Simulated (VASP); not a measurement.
# Si7Ge (Cmm2) in VASP: single point with PBEsol

Aim: the single point of Si7Ge with PBEsol.

Everything below comes from runs of VASP 6.6.1. Logs are shortened: lines on timing, memory, paths and dates and some standing lists are left out, and cuts for length are marked.

### 1 The cell of the first run

Symmetry: Cmm2, No. 35, orthorhombic system. Conventional cell: a = 7.720 Å, b = 7.720 Å, c = 11.168 Å, α = 90.00°, β = 90.00°, γ = 90.00°. Within 3.1 Å of Si (site symmetry m) lie 3 Si at 2.36 Å and 1 Ge at 2.39 Å. Si (site symmetry m) has 3 Si at 2.36 Å and 1 Ge at 2.39 Å within 3.1 Å. Within 3.1 Å of Si (site symmetry mm2) lie 4 Si at 2.36 Å. Within 3.1 Å of Si (site symmetry mm2) lie 4 Si at 2.36 to 2.51 Å. Si (site symmetry 2) has 4 Si at 2.36 Å within 3.1 Å. Si (site symmetry 2) has 4 Si at 2.36 Å within 3.1 Å. Si (site symmetry m) has 3 Si at 2.36 to 2.51 Å and 1 Ge at 2.54 Å within 3.1 Å. Si (site symmetry m) has 3 Si at 2.36 Å and 1 Ge at 2.39 Å within 3.1 Å.

### 2 Single point, PBEsol (the distance across one plane changed)

File INCAR:

```
ALGO = Normal
EDIFF = 1E-6
ENCUT = 520
GGA = PS
ISIF = 2
ISMEAR = 0
LASPH = True
LCHARG = False
LREAL = Auto
LWAVE = False
NBANDS = 56
NELM = 60
PREC = Accurate
SIGMA = 0.03
```

File KPOINTS:

```
k-points
0
Gamma
  6 6 3
```

File POSCAR:

```
Si7Ge
1.0
    0.0000000000     -5.4591768537      0.0000000000
    0.0000000000      0.0000000000     -5.4591768537
   11.1683537074      0.0000000000      0.0000000000
Si Ge
14 2
Direct
    0.7474023192      0.7474023192      0.6740157502
    0.7474023192      0.7474023192      0.1852080891
    0.5000000000      0.5000000000      0.5505440687
    0.5000000000      0.5000000000      0.0617364076
    0.5000000000      1.0000000000      0.7949478992
    0.5000000000      1.0000000000      0.3061402381
    1.0000000000      0.5000000000      0.7949478992
    1.0000000000      0.5000000000      0.3061402381
    0.7474023192      0.2525976808      0.9158800482
    0.7474023192      0.2525976808      0.4270723871
    0.2525976808      0.7474023192      0.9158800482
    0.2525976808      0.7474023192      0.4270723871
    0.2525976808      0.2525976808      0.6740157502
    0.2525976808      0.2525976808      0.1852080891
    1.0000000000      1.0000000000      0.5505440687
    1.0000000000      1.0000000000      0.0617364076
```

Potentials or basis: VASP PAW PBE potentials, release 64 (Si, Ge_d).

The run is started by

```console
> cat potpaw_PBE.64/Si/POTCAR potpaw_PBE.64/Ge_d/POTCAR > POTCAR
> mpirun -np 1 vasp_std > vasp.out
```

OUTCAR:

```text
EDIFF = 1E-6
   ENCUT = 520
   GGA = PS
   ISIF = 2
   ISMEAR = 0
   LASPH = True
   LREAL = Auto
   NELM = 60
   PREC = Accurate

 ion  position               nearest neighbor table
   1  0.747  0.747  0.674-   3 2.36   5 2.36   7 2.36  15 2.39
   2  0.747  0.747  0.185-   4 2.36   6 2.36   8 2.36  16 2.39
   3  0.500  0.500  0.551-   1 2.36  13 2.36  12 2.36  10 2.36
   4  0.500  0.500  0.062-   2 2.36  14 2.36  11 2.51   9 2.51
   5  0.500  0.000  0.795-   1 2.36  13 2.36  11 2.36   9 2.36
   6  0.500  0.000  0.306-   2 2.36  10 2.36  12 2.36  14 2.36
[... 8 lines left out ...]
  15  0.000  0.000  0.551-   1 2.39  13 2.39  12 2.39  10 2.39
  16  0.000  0.000  0.062-   2 2.39  14 2.39  11 2.54   9 2.54

  LATTYP: Found a simple tetragonal cell.
 ALAT       =     5.4591768537
 C/A-ratio  =     2.0457944497

  Lattice vectors:

 A1 = (   0.0000000000,  -5.4591768537,   0.0000000000)
 A2 = (   0.0000000000,   0.0000000000,  -5.4591768537)
 A3 = (  11.1683537074,   0.0000000000,   0.0000000000)

Analysis of symmetry for initial positions (statically):
=====================================================================
 Subroutine PRICEL returns:
 Original cell was already a primitive cell.

 Routine SETGRP: Setting up the symmetry group for a
 simple tetragonal supercell.

 Subroutine GETGRP returns: Found  4 space group operations
 (whereof  4 operations were pure point group operations)
 out of a pool of 16 trial point group operations.

The static configuration has the point symmetry C_2v.

Analysis of symmetry for dynamics (positions and initial velocities):
=====================================================================
 Subroutine PRICEL returns:
 Original cell was already a primitive cell.

 Routine SETGRP: Setting up the symmetry group for a
 simple tetragonal supercell.

 Subroutine GETGRP returns: Found  4 space group operations
 (whereof  4 operations were pure point group operations)
 out of a pool of 16 trial point group operations.

The dynamic configuration has the point symmetry C_2v.

 Subroutine INISYM returns: Found  4 space group operations
 (whereof  4 operations are pure point group operations),
 and found     1 'primitive' translations

----------------------------------------------------------------------------------------

                                     Primitive cell

  volume of cell :     332.8461

[... 121 lines left out ...]
   NFREE  =      0    steps in history (QN), initial steepest desc. (CG)
   ISIF   =      2    stress and relaxation
   ISYM   =      2    0-nonsym 1-usesym 2-fastsym
   POTIM  = 0.5000    time-step for ionic-motion
   TEBEG  =    0.0;   TEEND  =   0.0 temperature during run
   PSTRESS=    0.0 pullay stress
   NELECT =      84.0000    total number of electrons
   NUPDOWN=      -1.0000    fix difference up-down
   EMIN   =  10.00;   EMAX   =-10.00  energy-range for DOS
   EFERMI =   0.00;   METHOD = LEGACY
   ISMEAR =     0;   SIGMA  =   0.03  broadening in eV -4-tet -1-fermi 0-gaus
   EFERMI_NEDOS =   21; number of points for ismear=-14 and -15
   IALGO  =     38    algorithm
   IMIX   =      4    mixing-type and parameters
     AMIX     =   0.40;   BMIX     =  1.00
     AMIX_MAG =   1.60;   BMIX_MAG =  1.00
  volume/ion in A,a.u.               =      20.80       140.38
  Fermi-wavevector in a.u.,A,eV,Ry     =   1.034555  1.955025 14.562360  1.070303
  Thomas-Fermi vector in A             =   2.168855
   LORBIT       =      0    0 simple, 1 ext, 2 COOP (PROOUT), +10 PAW based schemes
   GGA     = PS    functional components
   LHFCALC =     F    Hartree Fock is set to
   AEXX    =    0.0000 exact exchange contribution
   IVDW    =     0    specifies the selected vdW correction
   LEPSILON=     F    determine dielectric tensor
   LRPA    =     F    only Hartree local field effects (RPA)
 non-spin polarized calculation
 Gauss-broadening in eV      SIGMA  =   0.03
  energy-cutoff  :      520.00
  volume of cell :      332.85
 maximum number of plane-waves:      9004
 NGX is ok and might be reduce to    42

 number of electron      84.0000024 magnetization

 Free energy of the ion-electron system (eV)
  ---------------------------------------------------
  ext. energy  EPLUGINS =         0.00000000
  ---------------------------------------------------
  free energy    TOTEN  =       -89.79603831 eV

  energy without entropy =      -89.79593483  energy(sigma->0) =      -89.79598657

 E-fermi :   5.6663     XC(G=0):  -9.5497

 val. band max:        5.6266636688   @ k =   0.1667   0.1667   0.0000
 cond. band min:       5.6989042911   @ k =   0.0000   0.0000   0.0000
 fundamental gap:      0.0722406223
 Fermi energy:         5.6663021604

 k-point     1 :       0.0000    0.0000    0.0000
  band No.  band energies     occupation
      1     -18.7164      2.00000
      2     -18.7160      2.00000
      3     -18.7158      2.00000
      4     -18.6897      2.00000
      5     -18.6897      2.00000
      6     -18.5905      2.00000
[... 1357 lines left out ...]
     53       8.9376      0.00000
     54       9.0448      0.00000

 [... further k-points ...]

 [bands above 54 left out]

------------------------ aborting loop because EDIFF is reached ----------------------------------------

  FORCE on cell =-STRESS in cart. coord.  units (eV):
  Direction    XX          YY          ZZ          XY          YZ          ZX
  --------------------------------------------------------------------------------------
  -------------------------------------------------------------------------------------
  Total       -6.7474680     -1.6040198     -1.6040198      0.0000000      1.5305201      0.0000000
  in kB      -32.4793950     -7.7210582     -7.7210582      0.0000000      7.3672624      0.0000000
  external PRESSURE =     -15.9738372 kB  Pullay stress =       0.0000000 kB

 VOLUME and BASIS-vectors are now :
 -----------------------------------------------------------------------------
  energy-cutoff  :      520.00
  volume of cell :      332.85
      direct lattice vectors                 reciprocal lattice vectors
     0.000000000 -5.459176854  0.000000000     0.000000000 -0.183177799  0.000000000
     0.000000000  0.000000000 -5.459176854     0.000000000  0.000000000 -0.183177799
    11.168353707  0.000000000  0.000000000     0.089538711  0.000000000  0.000000000

 POSITION                                       TOTAL-FORCE (eV/Angst)
 -----------------------------------------------------------------------------------
      7.52765     -4.08020     -4.08020        -0.004168      0.002340      0.002340
      2.06847     -4.08020     -4.08020        -0.215817      0.008402      0.008402
      6.14867     -2.72959     -2.72959         0.007510      0.000000      0.000000
      0.68949     -2.72959     -2.72959        -1.584251      0.000000      0.000000
      8.87826     -2.72959      0.00000         0.215556      0.000000      0.000000
      3.41908     -2.72959      0.00000         0.005702      0.000000      0.000000
[... 8 lines left out ...]
      6.14867      0.00000      0.00000         0.010234      0.000000      0.000000
      0.68949      0.00000      0.00000        -1.503926      0.000000      0.000000
 -----------------------------------------------------------------------------------
    total drift:                               -0.003313      0.000000      0.000000

  FREE ENERGIE OF THE ION-ELECTRON SYSTEM (eV)
  ---------------------------------------------------
  free  energy   TOTEN  =       -89.7960383050 eV

  energy  without entropy=      -89.7959348274  energy(sigma->0) =      -89.79598657
```

stdout:

```text
POSCAR found type information on POSCAR SiGe
 POSCAR found :  2 types and      16 ions
 scaLAPACK will be used
 -----------------------------------------------------------------------------
|                                                                             |
|                                                                             |
|     You enforced a specific xc type in the INCAR file but a different       |
|     I HOPE YOU KNOW WHAT YOU ARE DOING!                                     |
|                                                                             |
 -----------------------------------------------------------------------------

 LDA part: xc-table for (Slater+PW92), standard interpolation
 POSCAR, INCAR and KPOINTS ok, starting setup
 FFT: planning ... GRIDC
 FFT: planning ... GRID_SOFT
 FFT: planning ... GRID
 WAVECAR not read
 entering main loop
```

It took 12 min on 1 thread of Intel Xeon Platinum 8375C at 2.90GHz (Ice Lake), shared host; peak memory 0.54 GiB.

What came out:

```
Free energy            : -89.7960 eV
Pressure               : -1.6 GPa
Largest force          : 1.584 eV/Å
Band gap on the k mesh : 0.07 eV
```

Forces in eV/Å, atoms in the order of the input:
```
Si  -0.004  0.002  0.002
Si  -0.216  0.008  0.008
Si   0.008  0.000  0.000
Si  -1.584  0.000  0.000
Si   0.216  0.000  0.000
Si   0.006  0.000  0.000
Si   0.216  0.000  0.000
Si   0.006  0.000  0.000
Si   1.544  0.013 -0.013
Si  -0.010  0.000  0.000
Si   1.544 -0.013  0.013
Si  -0.010  0.000  0.000
Si  -0.004 -0.002 -0.002
Si  -0.216 -0.008 -0.008
Ge   0.010  0.000  0.000
Ge  -1.504  0.000  0.000
```

Levels at points of the mesh, in eV from the valence-band top:
| k point | band 38 | band 39 | band 40 | band 41 | band 42 | band 43 | band 44 | band 45 | band 46 | band 47 |
| --- | --- | --- | --- | --- | --- | --- | --- | --- | --- | --- |
| (0.00, 0.00, 0.00) | -1.91 | -1.66 | -0.33 | -0.28 | -0.03 | 0.07 | 0.30 | 0.53 | 0.55 | 0.59 |
| (0.50, 0.00, 0.00) | -2.02 | -1.75 | -1.59 | -1.45 | -1.40 | 0.69 | 0.86 | 1.90 | 1.93 | 1.98 |
| (0.50, 0.50, 0.00) | -1.44 | -1.40 | -1.36 | -1.27 | -0.50 | 0.63 | 1.03 | 1.08 | 1.20 | 2.06 |

Caveat: the cell differs from its parent crystal (the distance across one plane changed); the PAW data sets were made with another functional, which shifts forces and pressure a little.
